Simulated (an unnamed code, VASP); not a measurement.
**FeSb in VASP and in the unnamed code**

The input INCAR:

```
PREC = Accurate
ENCUT = 600
EDIFF = 1E-6
ISMEAR = 0
SIGMA = 0.1
LREAL = F
LASPH = T
NELM = 200
ALGO = Normal
ISIF = 2
LWAVE = F
LCHARG = F
ISPIN = 2
MAGMOM = 2.4 2.4 0 0
LORBIT = 11
LMAXMIX = 4
NBANDS = 25
GGA_COMPAT = F
```

File KPOINTS:

```
regular mesh
0
Gamma
  7 7 5
```

File POSCAR:

```
FeSb
1.0
    4.0600000000      0.0000000000      0.0000000000
   -2.0300000000      3.5160630000      0.0000000000
    0.0000000000      0.0000000000      5.1300000000
Fe Sb
2 2
Direct
    0.0000000000      0.0000000000      0.0000000000
    0.0000000000      0.0000000000      0.5000000000
    0.3333333333      0.6666666667      0.2500000000
    0.6666666667      0.3333333333      0.7500000000
```

Input for the unnamed code:

```yaml
crystal:
  lattice:
    - [4.06, 0.0, 0.0]
    - [-2.03, 3.516063, 0.0]
    - [0.0, 0.0, 5.13]
  atoms:
    - { symbol: Fe, position: [0.0, 0.0, 0.0] }
    - { symbol: Fe, position: [0.0, 0.0, 0.5] }
    - { symbol: Sb, position: [0.3333333333333333, 0.6666666666666666, 0.25] }
    - { symbol: Sb, position: [0.6666666666666666, 0.3333333333333333, 0.75] }
kpoints:
  mp_grid:
    grid: [7, 7, 5]
hamiltonian:
  xc: lda
  pseudopotentials:
    kind: all_electron
    lapw: {}
magnetization:
  spin_polarized: true
  per_species:
    Fe: 2.4
scf:
  occupations:
    method: gaussian
    width: 0.1
```

Alike in both runs: task single point; functional LDA; k mesh 7 × 7 × 5; occupations gaussian, width 0.1 eV; collinear spin.

```csv
,VASP,unnamed code
version,VASP 6.6.1,unnamed code
potentials or method,"VASP PAW LDA potentials, release 64 (Fe, Sb), cutoff 600 eV",all-electron (LAPW or listed datasets)
```

The unnamed code gave:

| Item | Value |
| --- | --- |
| net moment per atom (μB) | 0.69 |
| size of the moment on the site where the two differ most (μB) | 1.48 |

**Question.** Which values does VASP return?

**Answer.** net moment per atom (μB): 0.65; size of the moment on the site where the two differ most (μB): 1.39.

LDA's correlation is that of Perdew and Zunger in VASP and of Perdew and Wang (1992) in the unnamed code. Site moments also hang on the region over which each program counts them. The unnamed code ran all-electron here, and VASP with PAW potentials.

Spin-orbit coupling is off throughout.
